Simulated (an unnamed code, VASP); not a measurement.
## Co, level by level in two programs

```xyz
4
Lattice="2.5031 0.0000 0.0000 -1.2515 2.1677 0.0000 0.0000 0.0000 8.1947" Properties=species:S:1:pos:R:3 pbc="T T T"
Co    1.2515    0.7226    6.1460
Co    0.0000    0.0000    4.0973
Co    0.0000    1.4451    2.0487
Co    0.0000    0.0000    0.0000
```

Single points on this cell with VASP 6.6.1 and the unnamed code. Each row is one pair of runs. Alike in all rows: spin: collinear, typed start; k mesh: 12 × 12 × 4; smearing: fermi-dirac, width 0.05 eV; the unnamed code's potentials, cutoff: unnamed-code PAW, 420 eV.

```csv
level,"VASP's potentials, cutoff","gap on the k mesh at the Fermi level (eV), VASP","gap on the k mesh at the Fermi level (eV), the unnamed code","pressure (GPa), VASP","pressure (GPa), the unnamed code","net moment per atom (μB), VASP","net moment per atom (μB), the unnamed code"
BLYP+D3(BJ),"VASP PAW PBE potentials, release 64 (Co), 520 eV",none,none,-9.4,-9.0,1.64,1.65
PBE+D4,"VASP PAW PBE potentials, release 64 (Co_sv), 690 eV",none,none,-10.5,-9.3,1.68,1.68
BLYP,"VASP PAW PBE potentials, release 64 (Co_sv), 690 eV",none,none,4.3,5.1,1.65,1.65
PBEsol+D4,"VASP PAW PBE potentials, release 64 (Co_sv), 690 eV",none,none,-17.7,-16.5,1.68,1.68
LDA,"VASP PAW LDA potentials, release 64 (Co), 520 eV",none,none,-22.2,-21.2,1.60,1.64
```

Pressure (GPa): the two programs differ by at most 1.22; net moment per atom (μB): the two programs differ by at most 0.046.

VASP's potentials hold 36 valence electrons a cell and the unnamed code's 68 in some rows, so a difference there can come from the potentials and not from the codes.

A gap of «none» marks a metal or a gap that the smearing closes.

Wall times: PBEsol+D4 single point in the unnamed code, 12 s on 2 threads. Between them, the runs used 1 to 2 threads of various AMD EPYC and Intel Xeon processors. The times give a sense of scale, and aren't a controlled comparison. The hosts were shared, and the unnamed code was a development build.
